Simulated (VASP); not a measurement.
# Fe (Im-3m) in VASP: notebook, part 2 of 2

VASP 6.6.1. Earlier steps stand in the parts before.

## (4) Single point, r2SCAN

This run uses another cell than the first one, of 11.80 Å³/atom.

Contents of POSCAR:

```
Fe
1.0
   -1.4341180428      1.4341180428      1.4341180428
    1.4341180428     -1.4341180428      1.4341180428
    1.4341180428      1.4341180428     -1.4341180428
Fe
1
Direct
    0.0000000000      0.0000000000      0.0000000000
```

Contents of INCAR.step1:

```
SYSTEM = Fe
  PREC = Accurate
  ENCUT = 520
  ISMEAR = 0
  SIGMA = 0.05
  LREAL = .False.
  LASPH = .True.
  NELM = 80
  NBANDS = 10
  GGA = PE
  ALGO = Normal
  EDIFF = 1E-4
  LWAVE = .True.
  LCHARG = .False.
```

Contents of INCAR.step2:

```
SYSTEM = Fe
  PREC = Accurate
  ENCUT = 520
  EDIFF = 1E-7
  ISMEAR = 0
  SIGMA = 0.05
  LREAL = .False.
  LASPH = .True.
  NELM = 80
  ALGO = Normal
  ISIF = 2
  LWAVE = .False.
  LCHARG = .False.
  METAGGA = R2SCAN
  LMIXTAU = .True.
  NBANDS = 10
  ISTART = 1
```

Contents of KPOINTS:

```
regular mesh
0
Gamma
  22 22 22
  0 0 0
```

Potentials or basis: VASP PAW PBE potentials, release 64 (Fe).

On the command line:

```console
> cat potpaw_PBE.64/Fe/POTCAR > POTCAR
> cp INCAR.step1 INCAR
> mpirun -np 1 vasp_std > vasp.out
> cp INCAR.step2 INCAR
> mpirun -np 1 vasp_std > vasp.out
```

OUTCAR:

```text
SYSTEM = Fe
   PREC = Accurate
   ENCUT = 520
   EDIFF = 1E-7
   ISMEAR = 0
   LREAL = .False.
   LASPH = .True.
   NELM = 80
   ISIF = 2
   METAGGA = R2SCAN
   ISTART = 1

 ion  position               nearest neighbor table
   1  0.000  0.000  0.000-

  LATTYP: Found a body centered cubic cell.
 ALAT       =     2.8682360856

  Lattice vectors:

 A1 = (  -1.4341180428,   1.4341180428,   1.4341180428)
 A2 = (   1.4341180428,  -1.4341180428,   1.4341180428)
 A3 = (   1.4341180428,   1.4341180428,  -1.4341180428)

Analysis of symmetry for initial positions (statically):
=====================================================================
 Subroutine PRICEL returns:
 Original cell was already a primitive cell.

 Routine SETGRP: Setting up the symmetry group for a
 body centered cubic supercell.

 Subroutine GETGRP returns: Found 48 space group operations
 (whereof 48 operations were pure point group operations)
 out of a pool of 48 trial point group operations.

The static configuration has the point symmetry O_h .

Analysis of symmetry for dynamics (positions and initial velocities):
=====================================================================
 Subroutine PRICEL returns:
 Original cell was already a primitive cell.

 Routine SETGRP: Setting up the symmetry group for a
 body centered cubic supercell.

 Subroutine GETGRP returns: Found 48 space group operations
 (whereof 48 operations were pure point group operations)
 out of a pool of 48 trial point group operations.

The dynamic configuration has the point symmetry O_h .

 Subroutine INISYM returns: Found 48 space group operations
 (whereof 48 operations are pure point group operations),
 and found     1 'primitive' translations

----------------------------------------------------------------------------------------

                                     Primitive cell

  volume of cell :      11.7982
[... 104 lines left out ...]
   IALGO  =     38    algorithm
   IMIX   =      4    mixing-type and parameters
     AMIX     =   0.40;   BMIX     =  1.00
     AMIX_MAG =   1.60;   BMIX_MAG =  1.00
  volume/ion in A,a.u.               =      11.80        79.62
  Fermi-wavevector in a.u.,A,eV,Ry     =   1.438246  2.717891 28.144364  2.068552
  Thomas-Fermi vector in A             =   2.557234
   LORBIT       =      0    0 simple, 1 ext, 2 COOP (PROOUT), +10 PAW based schemes
   METAGGA = R2SCAN    functional components
   LHFCALC =     F    Hartree Fock is set to
   AEXX    =    0.0000 exact exchange contribution
   IVDW    =     0    specifies the selected vdW correction
   LEPSILON=     F    determine dielectric tensor
   LRPA    =     F    only Hartree local field effects (RPA)
 non-spin polarized calculation
 Gauss-broadening in eV      SIGMA  =   0.05
  energy-cutoff  :      520.00
  volume of cell :       11.80
 maximum number of plane-waves:       331
   NGX =  9   NGY =  9   NGZ =  9

 number of electron       7.9999997 magnetization

 Free energy of the ion-electron system (eV)
  ---------------------------------------------------
  ext. energy  EPLUGINS =         0.00000000
  ---------------------------------------------------
  free energy    TOTEN  =       -13.11549338 eV

  energy without entropy =      -13.11113481  energy(sigma->0) =      -13.11331409

 E-fermi :   5.3759     XC(G=0): -14.0610

 val. band max:        5.3754061750   @ k =   0.4091   0.1364   0.0455
 cond. band min:       5.3767805140   @ k =   0.0455   0.0000   0.0000
 fundamental gap:      0.0013743390
 Fermi energy:         5.3759422593

 k-point     1 :       0.0000    0.0000    0.0000
  band No.  band energies     occupation
      1      -3.3153      2.00000
      2       3.7108      2.00000
      3       3.7108      2.00000
      4       3.7108      2.00000
      5       5.4029      0.44628
      6       5.4029      0.44626
      7      31.0159      0.00000
      8      31.0159      0.00000
      9      31.0159      0.00000
     10      36.0890      0.00000
[... 287 lines left out ...]
 k-point    24 :       0.1364    0.0909   -0.0000
  band No.  band energies     occupation
      1      -1.7485      2.00000
      2       3.3670      2.00000
      3       3.4827      2.00000
      4       4.5836      2.00000
      5       5.0883      2.00000
      6       5.4858      0.00188
      7      24.7794      0.00000
      8      26.5590      0.00000
      9      30.7234      0.00000
     10      31.3296      0.00000

 [... further k-points ...]
[... 5 lines left out ...]
  --------------------------------------------------------------------------------------
  -------------------------------------------------------------------------------------
  Total       -2.3146532     -2.3146532     -2.3146532      0.0000000     -0.0000000      0.0000000
  in kB     -314.3271012   -314.3271012   -314.3271012      0.0000000     -0.0000000      0.0000000
  external PRESSURE =    -314.3271012 kB  Pullay stress =       0.0000000 kB

 VOLUME and BASIS-vectors are now :
 -----------------------------------------------------------------------------
  energy-cutoff  :      520.00
  volume of cell :       11.80
      direct lattice vectors                 reciprocal lattice vectors
    -1.434118043  1.434118043  1.434118043     0.000000000  0.348646335  0.348646335
     1.434118043 -1.434118043  1.434118043     0.348646335  0.000000000  0.348646335
     1.434118043  1.434118043 -1.434118043     0.348646335  0.348646335  0.000000000

 POSITION                                       TOTAL-FORCE (eV/Angst)
 -----------------------------------------------------------------------------------
      0.00000      0.00000      0.00000         0.000000     -0.000000      0.000000
 -----------------------------------------------------------------------------------
    total drift:                                0.000000     -0.000000      0.000000

  FREE ENERGIE OF THE ION-ELECTRON SYSTEM (eV)
  ---------------------------------------------------
  free  energy   TOTEN  =       -13.1154933759 eV

  energy  without entropy=      -13.1111348053  energy(sigma->0) =      -13.11331409
```

OSZICAR.step1:

```text
N       E                     dE             d eps       ncg     rms          rms(c)
DAV:   1     0.168259553275E+02    0.16826E+02   -0.42654E+03  6880   0.101E+03
DAV:   2    -0.867719930472E+01   -0.25503E+02   -0.24376E+02  6628   0.130E+02
DAV:   3    -0.918894833722E+01   -0.51175E+00   -0.50382E+00  7344   0.231E+01
DAV:   4    -0.919114150923E+01   -0.21932E-02   -0.21929E-02  7154   0.140E+00
DAV:   5    -0.919115834810E+01   -0.16839E-04   -0.16839E-04  6990   0.118E-01    0.107E+01
DAV:   6    -0.783457287845E+01    0.13566E+01   -0.14869E+01  7126   0.575E+01    0.317E+00
DAV:   7    -0.766966842726E+01    0.16490E+00   -0.13369E+00  7176   0.160E+01    0.814E-01
DAV:   8    -0.765636687458E+01    0.13302E-01   -0.18575E-02  9852   0.144E+00    0.304E-01
DAV:   9    -0.765286474866E+01    0.35021E-02   -0.25419E-03  7944   0.342E-01    0.634E-02
DAV:  10    -0.765287657535E+01   -0.11827E-04   -0.85664E-06  3600   0.302E-02
   1 F= -.76528766E+01 E0= -.76504524E+01  d E =-.484843E-02
```

It took 82 s on 1 thread of AMD EPYC 9R45 (Zen 5), shared host; peak memory 0.12 GiB.

Results:

| Property | Result |
| --- | --- |
| Free energy | -13.1155 eV |
| Pressure | -31.4 GPa |
| Band gap on the k mesh | zero (bands 4 and 5 overlap by 1.74 eV) |

Caveat: the cell stands under tension; the PAW data sets were made with another functional, which shifts forces and pressure a little; the run has no spin polarisation. Spin polarisation is off, so any magnetic state and its effect on volume and gap are missing.

## (5) Single point, r2SCAN, collinear spin, ferromagnetic start (11.33 Å³/atom)

This run uses another cell than the first one, of 11.33 Å³/atom.

Contents of POSCAR:

```
Fe
1.0
   -1.4147356933      1.4147356933      1.4147356933
    1.4147356933     -1.4147356933      1.4147356933
    1.4147356933      1.4147356933     -1.4147356933
Fe
1
Direct
    0.0000000000      0.0000000000      0.0000000000
```

Contents of INCAR.step1:

```
PREC = Accurate
ENCUT = 520
ISMEAR = 0
SIGMA = 0.05
LREAL = False
LASPH = True
NELM = 150
ISPIN = 2
MAGMOM = 3.08
LMAXMIX = 4
NBANDS = 14
GGA = PE
ALGO = Normal
EDIFF = 1E-4
LWAVE = True
LCHARG = False
```

Contents of INCAR.step2:

```
PREC = Accurate
ENCUT = 520
EDIFF = 1E-7
ISMEAR = 0
SIGMA = 0.05
LREAL = False
LASPH = True
NELM = 150
ALGO = Normal
ISIF = 2
LWAVE = False
LCHARG = False
ISPIN = 2
MAGMOM = 3.08
LORBIT = 11
LMAXMIX = 4
METAGGA = R2SCAN
LMIXTAU = True
NBANDS = 14
ISTART = 1
```

Contents of KPOINTS:

```
Automatic mesh
0
Gamma
  22 22 22
```

Potentials or basis: VASP PAW PBE potentials, release 64 (Fe).

On the command line:

```console
> cat potpaw_PBE.64/Fe/POTCAR > POTCAR
> cp INCAR.step1 INCAR
> mpirun -np 1 vasp_std > vasp.out
> cp INCAR.step2 INCAR
> mpirun -np 1 vasp_std > vasp.out
```

OUTCAR:

```text
PREC = Accurate
   ENCUT = 520
   EDIFF = 1E-7
   ISMEAR = 0
   LREAL = False
   LASPH = True
   NELM = 150
   ISIF = 2
   ISPIN = 2
   LORBIT = 11
   METAGGA = R2SCAN
   ISTART = 1

 ion  position               nearest neighbor table
   1  0.000  0.000  0.000-

  LATTYP: Found a body centered cubic cell.
 ALAT       =     2.8294713866

  Lattice vectors:

 A1 = (  -1.4147356933,   1.4147356933,   1.4147356933)
 A2 = (   1.4147356933,  -1.4147356933,   1.4147356933)
 A3 = (   1.4147356933,   1.4147356933,  -1.4147356933)

Analysis of symmetry for initial positions (statically):
=====================================================================
 Subroutine PRICEL returns:
 Original cell was already a primitive cell.

 Routine SETGRP: Setting up the symmetry group for a
 body centered cubic supercell.

 Subroutine GETGRP returns: Found 48 space group operations
 (whereof 48 operations were pure point group operations)
 out of a pool of 48 trial point group operations.

The static configuration has the point symmetry O_h .

Analysis of symmetry for dynamics (positions and initial velocities):
[... 597 lines left out ...]
      4       6.1232      0.00000
      5       8.4156      0.00000
      6       8.4156      0.00000
      7      31.5382      0.00000
      8      31.5382      0.00000
      9      31.5382      0.00000
     10      37.5877      0.00000
     11      37.5878      0.00000
     12      40.6700      0.00000
     13      40.6700      0.00000
     14      40.6703      0.00000
[... 379 lines left out ...]
      3       5.7421      0.84056
      4       7.1167      0.00000
      5       7.9653      0.00000
      6       8.5209      0.00000
      7      26.0311      0.00000
      8      27.7986      0.00000
      9      32.0895      0.00000
     10      33.0534      0.00000
     11      36.7930      0.00000
     12      38.6834      0.00000
     13      42.4751      0.00000
     14      42.6981      0.00000

 [... further k-points ...]
[... 5 lines left out ...]
  --------------------------------------------------------------------------------------
  -------------------------------------------------------------------------------------
  Total        0.5119129      0.5119129      0.5119129      0.0000000      0.0000000     -0.0000000
  in kB       72.4136934     72.4136934     72.4136934      0.0000000      0.0000000     -0.0000000
  external PRESSURE =      72.4136934 kB  Pullay stress =       0.0000000 kB

 VOLUME and BASIS-vectors are now :
 -----------------------------------------------------------------------------
  energy-cutoff  :      520.00
  volume of cell :       11.33
      direct lattice vectors                 reciprocal lattice vectors
    -1.414735693  1.414735693  1.414735693     0.000000000  0.353422906  0.353422906
     1.414735693 -1.414735693  1.414735693     0.353422906  0.000000000  0.353422906
     1.414735693  1.414735693 -1.414735693     0.353422906  0.353422906  0.000000000

 POSITION                                       TOTAL-FORCE (eV/Angst)
 -----------------------------------------------------------------------------------
      0.00000      0.00000      0.00000         0.000000     -0.000000      0.000000
 -----------------------------------------------------------------------------------
    total drift:                                0.000000     -0.000000      0.000000

  FREE ENERGIE OF THE ION-ELECTRON SYSTEM (eV)
  ---------------------------------------------------
  free  energy   TOTEN  =       -14.3493727698 eV

  energy  without entropy=      -14.3483003636  energy(sigma->0) =      -14.34883657

 total charge

# of ion       s       p       d       tot
------------------------------------------
    1        0.494   0.582   6.204   7.279

 magnetization (x)

# of ion       s       p       d       tot
------------------------------------------
    1       -0.014  -0.119   2.797   2.665
```

OUTCAR.step1:

```text
PREC = Accurate
   ENCUT = 520
   ISMEAR = 0
   LREAL = False
   LASPH = True
   NELM = 150
[... 1051 lines left out ...]

 POSITION                                       TOTAL-FORCE (eV/Angst)
 -----------------------------------------------------------------------------------
      0.00000      0.00000      0.00000         0.000000     -0.000000      0.000000
 -----------------------------------------------------------------------------------
    total drift:                                0.000000     -0.000000      0.000000

  FREE ENERGIE OF THE ION-ELECTRON SYSTEM (eV)
  ---------------------------------------------------
  free  energy   TOTEN  =        -8.2432895289 eV

  energy  without entropy=       -8.2422260904  energy(sigma->0) =       -8.24275781
```

Run time: 5 min. Hardware: 1 thread of AMD EPYC 9R45 (Zen 5), shared host; peak memory 0.16 GiB.

Results:

```
Free energy                                           : -14.3494 eV
Pressure                                              : 7.2 GPa
Net moment                                            : 2.61 μB per cell
Site moments                                          : Fe +2.67 μB
Valence electrons inside the program's atomic spheres : Fe 7.28
```

Caveat: the cell stands under pressure; the PAW data sets were made with another functional, which shifts forces and pressure a little.

## (6) Single point, r2SCAN, collinear spin, ferromagnetic start (11.56 Å³/atom)

This run uses another cell than the first one, of 11.56 Å³/atom.

Contents of POSCAR:

```
Fe
1.0
   -1.4244927995      1.4244927995      1.4244927995
    1.4244927995     -1.4244927995      1.4244927995
    1.4244927995      1.4244927995     -1.4244927995
Fe
1
Direct
    0.0000000000      0.0000000000      0.0000000000
```

Contents of INCAR.step1:

```
SYSTEM = Fe
PREC = Accurate ; ENCUT = 520
ISMEAR = 0 ; SIGMA = 0.05
LREAL = .False. ; LASPH = .True.
NELM = 150 ; ISPIN = 2
MAGMOM = 3.1 ; LMAXMIX = 4
NBANDS = 14 ; GGA = PE
ALGO = Normal ; EDIFF = 1E-4
LWAVE = .True. ; LCHARG = .False.
```

Contents of INCAR.step2:

```
SYSTEM = Fe
PREC = Accurate ; ENCUT = 520
EDIFF = 1E-7 ; ISMEAR = 0
SIGMA = 0.05 ; LREAL = .False.
LASPH = .True. ; NELM = 150
ALGO = Normal ; ISIF = 2
LWAVE = .False. ; LCHARG = .True.
ISPIN = 2 ; MAGMOM = 3.1
LORBIT = 11 ; LMAXMIX = 4
METAGGA = R2SCAN ; LMIXTAU = .True.
LELF = .True. ; LVHAR = .True.
NBANDS = 14 ; ISTART = 1
```

Contents of KPOINTS:

```
Automatic mesh
0
Gamma
  22 22 22
  0 0 0
```

Potentials or basis: VASP PAW PBE potentials, release 64 (Fe).

On the command line:

```console
> cat potpaw_PBE.64/Fe/POTCAR > POTCAR
> cp INCAR.step1 INCAR
> mpirun -np 1 vasp_std > vasp.out
> cp INCAR.step2 INCAR
> mpirun -np 1 vasp_std > vasp.out
```

It took 4.5 min on 1 thread of AMD EPYC 9R45 (Zen 5), shared host; peak memory 0.16 GiB.

It converged, with:

```
Free energy                                           : -14.3571 eV
Pressure                                              : 3.4 GPa
Net moment                                            : 2.64 μB per cell
Site moments                                          : Fe +2.71 μB
Valence electrons inside the program's atomic spheres : Fe 7.24
```

Levels at points of the mesh, in eV from the Fermi level:
Spin up:
```tsv
k point	band 2	band 3	band 4	band 5	band 6	band 7	band 8	band 9
(0.00, 0.00, 0.00)	-3.06	-3.06	-3.06	-1.81	-1.81	25.86	25.86	25.86
(0.50, 0.00, 0.00)	-4.08	-1.77	-1.64	-0.46	0.60	7.09	18.99	20.55
(0.50, 0.50, 0.50)	-5.35	-0.72	-0.72	-0.72	10.12	10.12	10.12	15.73
```
Spin down:
```tsv
k point	band 1	band 2	band 3	band 4	band 5	band 6	band 7	band 8
(0.00, 0.00, 0.00)	-9.18	0.36	0.36	0.36	2.60	2.60	25.50	25.50
(0.50, 0.00, 0.00)	-3.56	-1.08	0.04	2.43	2.90	3.48	9.38	18.93
(0.50, 0.50, 0.50)	-2.75	-2.75	3.17	3.17	3.17	10.48	10.48	10.48
```

Caveat: the cell stands under pressure; the PAW data sets were made with another functional, which shifts forces and pressure a little.

## (7) Overview

```tsv
level	spin	cell	k mesh	gap on the mesh (eV)	pressure (GPa)	moment (μB)
PBE	collinear, ferromagnetic start	a = 2.434 Å, angles 109.5°, 1 atom	10 × 10 × 10	none	4.1	2.13
PBE	collinear, ferromagnetic start	a = 2.450 Å, angles 109.5°, 1 atom	10 × 10 × 10	none	-0.6	2.13
r2SCAN	off	a = 2.484 Å, angles 109.5°, 1 atom	22 × 22 × 22	none	-31.4	-
r2SCAN	collinear, ferromagnetic start	a = 2.450 Å, angles 109.5°, 1 atom	22 × 22 × 22	none	7.2	2.61
r2SCAN	collinear, ferromagnetic start	a = 2.467 Å, angles 109.5°, 1 atom	22 × 22 × 22	none	3.4	2.64
```

Alike in all rows: task single point; potentials or basis VASP PAW PBE potentials, release 64 (Fe); cutoff (eV) 520; smearing gaussian 0.05 eV.

Caveats: the cell stands under pressure (at least some runs); the PAW data sets were made with another functional, which shifts forces and pressure a little (at least some runs); the cell stands under tension (at least some runs).

Total energies depend on the potentials used, so only differences within one code and one set of settings carry meaning.

The gap in the log of VASP goes by the Fermi energy; the results here count the filled bands.